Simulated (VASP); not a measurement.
# MoS2 in VASP: further runs

Runs on MoS2. Level: PBE+D3(BJ). Tasks: single point.

Program: VASP 6.6.1. These are calculated values, not measurements. Logs are shortened: lines on timing, memory, paths and dates and some standing lists are left out, and cuts for length are marked.

## Step 1: The cell of the first run

The cell holds a slab with vacuum, 6 atoms: a = 3.154 Å, b = 3.154 Å, c = 23.770 Å, α = 90.00°, β = 90.00°, γ = 120.00°.

## Step 2: Single point, PBE+D3(BJ) (layers slid over each other)

Input file INCAR:

```
PREC = Accurate ; ENCUT = 400
EDIFF = 1E-6 ; ISMEAR = 0
SIGMA = 0.05 ; LREAL = False
LASPH = True ; NELM = 120
ALGO = Normal ; ISIF = 2
LWAVE = False ; LCHARG = True
LDIPOL = True ; IDIPOL = 3
DIPOL = 0.5 0.5 0.389 ; GGA = PE
IVDW = 12 ; LELF = True
LVHAR = True ; LVACPOTAV = True
NBANDS = 35 ; GGA_COMPAT = False
NELMDL = -8
```

Input file KPOINTS:

```
Automatic mesh
0
Gamma
  9 9 1
```

Input file POSCAR:

```
MoS2
1.0
    3.1540344390      0.0000000000      0.0000000000
   -1.5770172195      2.7314739486      0.0000000000
    0.0000000000      0.0000000000     23.7698274688
Mo S
2 4
Direct
    0.0000000000      0.0000000000      0.2552587677
    0.6666666667      1.8333333333      0.5234522892
    0.3333333333      0.6666666667      0.3212018995
    0.3333333333      0.6666666667      0.1893156358
    0.3333333333      1.1666666667      0.5893954210
    0.3333333333      1.1666666667      0.4575091573
```

Potentials or basis: VASP PAW PBE potentials, release 64 (Mo_sv, S).

Started as:

```sh
> cat potpaw_PBE.64/Mo_sv/POTCAR potpaw_PBE.64/S/POTCAR > POTCAR
> mpirun -np 1 vasp_std > vasp.out
```

OUTCAR:

```text
PREC = Accurate
   ENCUT = 400
   EDIFF = 1E-6
   ISMEAR = 0
   LREAL = False
   LASPH = True
   NELM = 120
   ISIF = 2
   GGA = PE
   IVDW = 12
   NELMDL = -8
 IVDW          = 12

 ion  position               nearest neighbor table
   1  0.000  0.000  0.255-   3 2.40   3 2.40   3 2.40   4 2.40   4 2.40   4 2.40
   2  0.667  0.833  0.523-   5 2.40   5 2.40   5 2.40   6 2.40   6 2.40   6 2.40
   3  0.333  0.667  0.321-   1 2.40   1 2.40   1 2.40
   4  0.333  0.667  0.189-   1 2.40   1 2.40   1 2.40
   5  0.333  0.167  0.589-   2 2.40   2 2.40   2 2.40
   6  0.333  0.167  0.458-   2 2.40   2 2.40   2 2.40

  LATTYP: Found a hexagonal cell.
 ALAT       =     3.1540344390
 C/A-ratio  =     7.5363246434

  Lattice vectors:

 A1 = (   3.1540344390,   0.0000000000,   0.0000000000)
 A2 = (  -1.5770172195,   2.7314739486,   0.0000000000)
 A3 = (   0.0000000000,   0.0000000000,  23.7698274688)

Analysis of symmetry for initial positions (statically):
=====================================================================
 Subroutine PRICEL returns:
 Original cell was already a primitive cell.

 Routine SETGRP: Setting up the symmetry group for a
 hexagonal supercell.

 Subroutine GETGRP returns: Found  4 space group operations
 (whereof  2 operations were pure point group operations)
 out of a pool of 24 trial point group operations.

The static configuration has the point symmetry C_1h.
 The point group associated with its full space group is C_2h.

Analysis of symmetry for dynamics (positions and initial velocities):
=====================================================================
 Subroutine PRICEL returns:
 Original cell was already a primitive cell.

 Routine SETGRP: Setting up the symmetry group for a
 hexagonal supercell.

 Subroutine GETGRP returns: Found  4 space group operations
 (whereof  2 operations were pure point group operations)
 out of a pool of 24 trial point group operations.

The dynamic configuration has the point symmetry C_1h.
 The point group associated with its full space group is C_2h.

 Subroutine INISYM returns: Found  4 space group operations
 (whereof  2 operations are pure point group operations),
 and found     1 'primitive' translations

----------------------------------------------------------------------------------------

                                     Primitive cell

  volume of cell :     204.7809

  direct lattice vectors                    reciprocal lattice vectors
     3.154034439  0.000000000  0.000000000     0.317054243  0.183051352  0.000000000
    -1.577017220  2.731473949  0.000000000     0.000000000  0.366102705  0.000000000
     0.000000000  0.000000000 23.769827469     0.000000000  0.000000000  0.042070141

  length of vectors
     3.154034439  3.154034439 23.769827469     0.366102705  0.366102705  0.042070141

  position of ions in fractional coordinates (direct lattice)
     0.000000000  0.000000000  0.255258768
     0.666666667  0.833333333  0.523452289
     0.333333333  0.666666667  0.321201899
     0.333333333  0.666666667  0.189315636
     0.333333333  0.166666667  0.589395421
     0.333333333  0.166666667  0.457509157

  ion indices of the primitive-cell ions
   primitive index   ion index
                 1           1
                 2           2
                 3           3
                 4           4
                 5           5
                 6           6

----------------------------------------------------------------------------------------

 KPOINTS: Automatic mesh

Automatic generation of k-mesh.
 Grid dimensions read from file:
 generate k-points for:    9    9    1

 Generating k-lattice:

  Cartesian coordinates                     Fractional coordinates (reciprocal lattice)
     0.035228249  0.020339039  0.000000000     0.111111111  0.000000000  0.000000000
     0.000000000  0.040678078  0.000000000     0.000000000  0.111111111  0.000000000
     0.000000000  0.000000000  0.042070141     0.000000000  0.000000000  1.000000000

  Length of vectors
     0.040678078  0.040678078  0.042070141

  Shift w.r.t. Gamma in fractional coordinates (k-lattice)
     0.000000000  0.000000000  0.000000000

 Subroutine IBZKPT returns following result:
 ===========================================

 Found     25 irreducible k-points:

 Following reciprocal coordinates:
            Coordinates               Weight
  0.000000  0.000000  0.000000      1.000000
  0.111111  0.000000  0.000000      2.000000
  0.000000  0.111111  0.000000      4.000000
  0.222222  0.000000  0.000000      2.000000
  0.000000  0.222222  0.000000      4.000000
  0.333333  0.000000  0.000000      2.000000
[... 16 lines left out ...]
 -0.222222 -0.444444  0.000000      4.000000
  0.444444  0.333333  0.000000      4.000000
   k-points           NKPTS =     25   k-points in BZ     NKDIM =     25   number of bands    NBANDS=     35
   number of dos      NEDOS =    301   number of ions     NIONS =      6
   total plane-waves  NPLWV =  92160
   dimension x,y,z NGX =    24 NGY =   24 NGZ =  160
   dimension x,y,z NGXF=    48 NGYF=   48 NGZF=  320
   ions per type =               2   4
   NGX,Y,Z   is equivalent  to a cutoff of  12.65, 12.65, 11.19 a.u.
   NGXF,Y,Z  is equivalent  to a cutoff of  25.30, 25.30, 22.38 a.u.
 SYSTEM =  unknown system
   PREC   = accura    normal or accurate (medium, high low for compatibility)
   ISTART =      0    job   : 0-new  1-cont  2-samecut
   ICHARG =      2    charge: 1-file 2-atom 10-const
   ISPIN  =      1    spin polarized calculation?
   LNONCOLLINEAR =      F non collinear calculations
   LSORBIT =      F    spin-orbit coupling
   LASPH  =      T    aspherical Exc in radial PAW
   ENCUT  =  400.0 eV  29.40 Ry    5.42 a.u.   5.14  5.14 38.76*2*pi/ulx,y,z
   NELM   =    120;   NELMIN=  2; NELMDL= -8     # of ELM steps
   EDIFF  = 0.1E-05   stopping-criterion for ELM
   LREAL  =      F    real-space projection
   EDIFFG = 0.1E-04   stopping-criterion for IOM
   NSW    =      0    number of steps for IOM
   IBRION =     -1    ionic relax: 0-MD 1-quasi-New 2-CG
   NFREE  =      0    steps in history (QN), initial steepest desc. (CG)
   ISIF   =      2    stress and relaxation
   ISYM   =      2    0-nonsym 1-usesym 2-fastsym
   POTIM  = 0.5000    time-step for ionic-motion
   TEBEG  =    0.0;   TEEND  =   0.0 temperature during run
   PSTRESS=    0.0 pullay stress
   NELECT =      52.0000    total number of electrons
   NUPDOWN=      -1.0000    fix difference up-down
   EMIN   =  10.00;   EMAX   =-10.00  energy-range for DOS
   EFERMI =   0.00;   METHOD = LEGACY
   ISMEAR =     0;   SIGMA  =   0.05  broadening in eV -4-tet -1-fermi 0-gaus
   EFERMI_NEDOS =   21; number of points for ismear=-14 and -15
   IALGO  =     38    algorithm
   IMIX   =      4    mixing-type and parameters
     AMIX     =   0.40;   BMIX     =  1.00
     AMIX_MAG =   1.60;   BMIX_MAG =  1.00
  volume/ion in A,a.u.               =      34.13       230.32
  Fermi-wavevector in a.u.,A,eV,Ry     =   1.036683  1.959047 14.622348  1.074712
  Thomas-Fermi vector in A             =   2.171086
   LORBIT       =      0    0 simple, 1 ext, 2 COOP (PROOUT), +10 PAW based schemes
   GGA     = PE    functional components
   LHFCALC =     F    Hartree Fock is set to
   AEXX    =    0.0000 exact exchange contribution
   IVDW    =    12    specifies the selected vdW correction
   LEPSILON=     F    determine dielectric tensor
   LRPA    =     F    only Hartree local field effects (RPA)
 non-spin polarized calculation
 Gauss-broadening in eV      SIGMA  =   0.05
  energy-cutoff  :      400.00
  volume of cell :      204.78
 maximum number of plane-waves:      3743
 NGX is ok and might be reduce to    24
   NGX = 11   NGY = 11   NGZ = 77

 dipolmoment           0.000000      0.000000      0.000117 electrons x Angstroem

 number of electron      52.0000004 magnetization

 dipolmoment           0.000000      0.000000     -0.000002 electrons x Angstroem

 Free energy of the ion-electron system (eV)
  ---------------------------------------------------
  ext. energy  EPLUGINS =         0.00000000
  ---------------------------------------------------
  free energy    TOTEN  =       -43.64764941 eV

  energy without entropy =      -43.64764941  energy(sigma->0) =      -43.64764941

 E-fermi :   1.4579     XC(G=0):  -6.0936

 val. band max:        1.0722561789   @ k =   0.0000   0.0000   0.0000
 cond. band min:       2.5391834988   @ k =   0.3333   0.3333   0.0000
 fundamental gap:      1.4669273198
 Fermi energy:         1.4578982598

 k-point     1 :       0.0000    0.0000    0.0000
  band No.  band energies     occupation
      1     -60.0677      2.00000
      2     -60.0676      2.00000
      3     -34.2316      2.00000
      4     -34.2315      2.00000
      5     -33.9922      2.00000
      6     -33.9922      2.00000
[... 27 lines left out ...]
     34       3.8757      0.00000
     35       6.1571      0.00000

 k-point     2 :       0.1111    0.0000    0.0000
  band No.  band energies     occupation
      1     -60.0627      2.00000
      2     -60.0627      2.00000
      3     -34.2220      2.00000
      4     -34.2220      2.00000
      5     -34.0408      2.00000
      6     -34.0407      2.00000
[... 27 lines left out ...]
     34       3.9398      0.00000
     35       6.4294      0.00000

 k-point     3 :       0.0000    0.1111    0.0000
  band No.  band energies     occupation
      1     -60.0627      2.00000
      2     -60.0627      2.00000
      3     -34.2220      2.00000
      4     -34.2220      2.00000
      5     -34.0406      2.00000
      6     -34.0405      2.00000
[... 27 lines left out ...]
     34       3.9029      0.00000
     35       6.4299      0.00000

 k-point     4 :       0.2222    0.0000    0.0000
  band No.  band energies     occupation
      1     -60.0502      2.00000
      2     -60.0502      2.00000
      3     -34.1977      2.00000
      4     -34.1977      2.00000
      5     -34.1631      2.00000
      6     -34.1630      2.00000
[... 27 lines left out ...]
     34       4.5332      0.00000
     35       7.1253      0.00000

 k-point     5 :       0.0000    0.2222    0.0000
  band No.  band energies     occupation
      1     -60.0502      2.00000
      2     -60.0502      2.00000
      3     -34.1977      2.00000
      4     -34.1976      2.00000
      5     -34.1629      2.00000
      6     -34.1629      2.00000
[... 638 lines left out ...]
 k-point    22 :       0.3333    0.2222    0.0000
  band No.  band energies     occupation
      1     -60.0226      2.00000
      2     -60.0226      2.00000
      3     -34.3382      2.00000
      4     -34.3382      2.00000
      5     -34.1821      2.00000
      6     -34.1820      2.00000
[... 27 lines left out ...]
     34       5.6062      0.00000
     35       7.4258      0.00000

 k-point    23 :      -0.2222   -0.4444    0.0000
  band No.  band energies     occupation
      1     -60.0226      2.00000
      2     -60.0226      2.00000
      3     -34.3380      2.00000
      4     -34.3380      2.00000
      5     -34.1823      2.00000
      6     -34.1822      2.00000
[... 27 lines left out ...]
     34       5.5771      0.00000
     35       7.6807      0.00000

 k-point    24 :       0.4444    0.3333    0.0000
  band No.  band energies     occupation
      1     -60.0226      2.00000
      2     -60.0226      2.00000
      3     -34.3381      2.00000
      4     -34.3380      2.00000
      5     -34.1822      2.00000
      6     -34.1822      2.00000
[... 27 lines left out ...]
     34       5.6321      0.00000
     35       7.6840      0.00000

 [... further k-points ...]

------------------------ aborting loop because EDIFF is reached ----------------------------------------

 Edisp (eV)   -2.18917

 E8    (eV) :    -0.9139

  FORCE on cell =-STRESS in cart. coord.  units (eV):
  Direction    XX          YY          ZZ          XY          YZ          ZX
  --------------------------------------------------------------------------------------
  -------------------------------------------------------------------------------------
  Total      -0.44488    -0.38950    -0.73031    -0.04796    -0.02104    -0.03644
  in kB      -3.48066    -3.04738    -5.71386    -0.37523    -0.16460    -0.28509
  external pressure =       -4.08 kB  Pullay stress =        0.00 kB

 VOLUME and BASIS-vectors are now :
 -----------------------------------------------------------------------------
  energy-cutoff  :      400.00
  volume of cell :      204.78
      direct lattice vectors                 reciprocal lattice vectors
     3.154034439  0.000000000  0.000000000     0.317054243  0.183051352  0.000000000
    -1.577017220  2.731473949  0.000000000     0.000000000  0.366102705  0.000000000
     0.000000000  0.000000000 23.769827469     0.000000000  0.000000000  0.042070141

 POSITION                                       TOTAL-FORCE (eV/Angst)
 -----------------------------------------------------------------------------------
      0.00000      0.00000      6.06746         0.007866      0.004541      0.044453
      0.78851      2.27623     12.44237        -0.007866     -0.004541     -0.044453
     -0.00000      1.82098      7.63491         0.004075      0.002353      0.004366
     -0.00000      1.82098      4.50000        -0.002830     -0.001634      0.017321
      0.78851      0.45525     14.00983         0.002830      0.001634     -0.017321
      0.78851      0.45525     10.87491        -0.004075     -0.002353     -0.004366
 -----------------------------------------------------------------------------------
    total drift:                                0.000000      0.000000     -0.000003

  FREE ENERGIE OF THE ION-ELECTRON SYSTEM (eV)
  ---------------------------------------------------
  free  energy   TOTEN  =       -45.8368184783 eV

  energy  without entropy=      -45.8368184783  energy(sigma->0) =      -45.83681848

 vacuum level on the upper side and lower side of the slab         6.656         6.656
```

It took 7.7 min on 1 thread of Intel Xeon 8259CL, shared host; peak memory 0.34 GiB.

What came out:

```
Free energy                : -45.8368 eV
Largest force              : 0.045 eV/Å
Band gap on the k mesh     : 1.47 eV (least direct gap 1.76 eV)
Dispersion energy per atom : -0.365 eV
```

Forces in eV/Å, atoms in the order of the input:
```
Mo   0.008  0.005  0.044
Mo  -0.008 -0.005 -0.044
S    0.004  0.002  0.004
S   -0.003 -0.002  0.017
S    0.003  0.002 -0.017
S   -0.004 -0.002 -0.004
```

Levels at points of the mesh, in eV from the valence-band top:
| k point | band 22 | band 23 | band 24 | band 25 | band 26 | band 27 | band 28 | band 29 | band 30 | band 31 |
| --- | --- | --- | --- | --- | --- | --- | --- | --- | --- | --- |
| (0.00, 0.00, 0.00) | -1.76 | -1.75 | -1.74 | -0.57 | 0.00 | 2.48 | 2.51 | 2.53 | 2.55 | 2.72 |

Caveat: the cell differs from its parent crystal (layers slid over each other).

## Step 3: Single point, PBE+D3(BJ) (layers slid over each other)

Input file INCAR:

```
ALGO = Normal
DIPOL = 0.5 0.5 0.389
EDIFF = 1E-6
ENCUT = 400
GGA = PE
GGA_COMPAT = False
IDIPOL = 3
ISIF = 2
ISMEAR = 0
IVDW = 12
LASPH = True
LCHARG = True
LDIPOL = True
LELF = True
LREAL = False
LVACPOTAV = True
LVHAR = True
LWAVE = False
NBANDS = 35
NELM = 120
NELMDL = -8
PREC = Accurate
SIGMA = 0.05
```

Input file KPOINTS:

```
k-points
0
Gamma
  9 9 1
```

Input file POSCAR:

```
MoS2
1.0
    3.1540344390      0.0000000000      0.0000000000
   -1.5770172195      2.7314739486      0.0000000000
    0.0000000000      0.0000000000     23.7698274688
Mo S
2 4
Direct
    0.0000000000      0.0000000000      0.2552587677
    0.8333333333      1.6666666667      0.5234522892
    0.3333333333      0.6666666667      0.3212018995
    0.3333333333      0.6666666667      0.1893156358
    0.5000000000      1.0000000000      0.5893954210
    0.5000000000      1.0000000000      0.4575091573
```

Potentials or basis: VASP PAW PBE potentials, release 64 (Mo_sv, S).

Started as:

```sh
> cat potpaw_PBE.64/Mo_sv/POTCAR potpaw_PBE.64/S/POTCAR > POTCAR
> mpirun -np 1 vasp_std > vasp.out
```

It took 7.1 min on 1 thread of Intel Xeon 8259CL, shared host; peak memory 0.34 GiB.

Results (log left out):

| Quantity | Value |
| --- | --- |
| Free energy | -45.8087 eV |
| Largest force | 0.088 eV/Å |
| Band gap on the k mesh | 1.44 eV (least direct gap 1.77 eV) |
| Dispersion energy per atom | -0.365 eV |

Forces on the atoms (eV/Å):
```
Mo   0.000 -0.014  0.035
Mo   0.000  0.014 -0.035
S    0.000 -0.051 -0.072
S    0.000  0.000  0.016
S    0.000  0.000 -0.016
S    0.000  0.051  0.072
```

Levels at points of the mesh, in eV from the valence-band top:
```tsv
k point	band 22	band 23	band 24	band 25	band 26	band 27	band 28	band 29	band 30	band 31
(0.00, 0.00, 0.00)	-1.79	-1.78	-1.75	-0.61	0.00	2.49	2.49	2.49	2.50	2.70
```

Caveat: the cell differs from its parent crystal (layers slid over each other).

[end of part 1 of 2]
